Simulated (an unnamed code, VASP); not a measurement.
## RuPt7Se16 in VASP and in the unnamed code

```
Ru Pt Se
1.0
     7.44800    0.00000    0.00000
    -3.72400    6.45016    0.00000
     0.00000    0.00000   10.12400
Ru Pt Se
1 7 16
Direct
  0.00000 0.00000 0.00000
  0.00000 0.00000 0.50000
  0.00000 0.50000 0.00000
  0.00000 0.50000 0.50000
  0.50000 0.00000 0.00000
  0.50000 0.00000 0.50000
  0.50000 0.50000 0.00000
  0.50000 0.50000 0.50000
  0.16667 0.33333 0.12500
  0.16667 0.33333 0.62500
  0.16667 0.83333 0.12500
  0.16667 0.83333 0.62500
  0.66667 0.33333 0.12500
  0.66667 0.33333 0.62500
  0.66667 0.83333 0.12500
  0.66667 0.83333 0.62500
  0.33333 0.16667 0.37500
  0.33333 0.16667 0.87500
  0.33333 0.66667 0.37500
  0.33333 0.66667 0.87500
  0.83333 0.16667 0.37500
  0.83333 0.16667 0.87500
  0.83333 0.66667 0.37500
  0.83333 0.66667 0.87500
```

Alike in both runs: task relaxation of the atoms; functional PBEsol; k mesh 3 × 3 × 2; occupations gaussian, width 0.05 eV; collinear spin; Hubbard terms Ru d U = 2.0 eV.

|  | VASP | unnamed code |
| --- | --- | --- |
| version | VASP 6.6.1 | unnamed code |
| potentials or method | VASP PAW PBE potentials, release 64 (Ru_pv, Pt, Se) | scalar-relativistic, plane waves, PAW |
| plane-wave cutoff (eV) | 520 | 420 |
| valence electrons in the cell | 180 | 398 |

```csv
,VASP,unnamed code,unnamed code less VASP
"gap on the k mesh at the Fermi level, each at its own relaxed structure (eV)",none,none,-
net moment per atom (μB),0.00,0.00,0.000
```

VASP's potentials were made for PBE, not for PBEsol. The programs project onto different local orbitals, so the same U acts differently, and such runs can settle in different states. A gap of «none» marks a metal or a gap that the smearing closes. VASP's potentials hold 180 valence electrons a cell and the unnamed code's 398, so a difference there can come from the potentials and not from the codes. The unnamed code's warnings: filled band counts differ across k points, seeded moment not kept, stress scf threshold loose.

Spin-orbit coupling is off throughout.

Time and hardware:

|  | VASP | unnamed code |
| --- | --- | --- |
| wall time | not given | 35 s |
| run on | 1 MPI rank | 8 threads |
| processor | Intel Xeon 8481C | AMD EPYC 9R45 (Zen 5) |
| GPUs | 1 NVIDIA H100 GPU | none |
| launch command | `mpirun -np 1 vasp_std > vasp.out` | `dft run input.yaml --threads 8 --pin off --max-ram 16384MiB --backend cpu --events-out ev --progress --plain --runs-dir out` |

Each run was timed once on a shared host, so it is rough. The unnamed code's time covers its whole relaxation, of 4 steps. The unnamed code was a development build. These times show the scale of the cost.
